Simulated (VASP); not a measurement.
Crystal: Ge2Sb2O.

```
Ge Sb O
1.0
     4.29941    0.00000    0.00000
    -2.14971    3.72340    0.00000
     0.00000    0.00000    6.98576
Ge Sb O
2 2 1
Cartesian
  0.0000 0.0000 6.9493
  2.1497 1.2411 4.4041
  2.1497 1.2411 1.6647
  0.0000 2.4823 5.3692
  0.0000 2.4823 2.5700
```

The cell was generated, and may not be a known phase.

- Program: VASP 6.6.1
- Task: relaxation of cell and atoms
- Functional: PBE
- Potentials or basis: VASP PAW PBE potentials, release 64 (Ge_d, Sb, O)
- Cutoff: 600 eV
- k mesh: 3 × 3 × 2
- Occupations: gaussian, width 0.15 eV
- Spin: no spin polarisation

At the start: pressure -0.7 GPa; volume 22.37 Å³/atom.

Task: How do energy, volume and symmetry change on relaxing?

Result: Over 20 steps the energy falls by 208.3 meV/atom and the volume is 22.01 Å³/atom (-1.6 %); space group P3m1 (No. 156, to 0.1 Å) before and after.

Step by step:
| step | energy change (eV) | largest force (eV/Å) | pressure (GPa) | volume (Å³) |
| --- | --- | --- | --- | --- |
| 1 | 0.0000 | 1.2192 | -0.68 | 111.83 |
| 2 | -0.1509 | 0.9517 | 0.44 | 110.29 |
| 3 | -0.1604 | 0.9393 | 0.87 | 109.81 |
| 4 | -0.2923 | 0.9653 | 0.65 | 110.32 |
| 5 | -0.5188 | 1.8356 | 0.53 | 111.70 |
| 6 | -0.6095 | 1.5188 | 0.14 | 112.12 |
| 7 | -0.7654 | 1.0613 | -0.67 | 113.23 |
| 8 | -0.7727 | 0.8311 | -0.44 | 114.80 |
| 9 | -0.8010 | 0.9257 | -0.79 | 114.20 |
| 10 | -0.8540 | 0.8591 | -0.72 | 113.48 |
| 11 | -0.9661 | 0.4924 | -0.07 | 111.33 |
| 12 | -0.8939 | 1.0645 | 2.50 | 107.05 |
| 13 | -0.9906 | 0.5510 | 0.57 | 109.98 |
| 14 | -1.0067 | 0.4176 | 0.05 | 110.65 |
| 15 | -1.0182 | 0.1808 | -0.83 | 111.87 |
| 16 | -1.0282 | 0.1931 | -0.22 | 110.63 |
| 17 | -1.0301 | 0.2089 | 0.21 | 109.84 |
| 18 | -1.0348 | 0.1707 | 0.15 | 109.88 |
| 19 | -1.0402 | 0.1077 | 0.01 | 109.99 |
| 20 | -1.0415 | 0.0323 | -0.09 | 110.06 |

Final structure:
```
CELL_PARAMETERS angstrom
3.93521 0.00000 0.00000
-1.96761 3.40799 0.00000
0.00000 0.00000 8.20633
ATOMIC_POSITIONS crystal
Ge 0.00000 0.00000 0.00383
Ge 0.66667 0.33333 0.60371
Sb 0.66667 0.33333 0.26026
Sb 0.33333 0.66667 0.81496
O 0.33333 0.66667 0.31724
```

Caveat: the k points lie up to 0.61 Å⁻¹ apart in the final cell, too coarse for converged energies and pressures of a metal; a cell axis changed by over 15 % at a fixed basis, so the end point is rough; the relaxation stopped at a loose force limit of 0.08 eV/Å, so its end isn't a converged minimum.

Cost: the PBE cell relaxation behind this (5 atoms in its input) took 7.2 min on one MPI rank of Intel Xeon 8481C. The command was `mpirun -np 1 vasp_std > vasp.out`. The host was shared, so the time is rough.
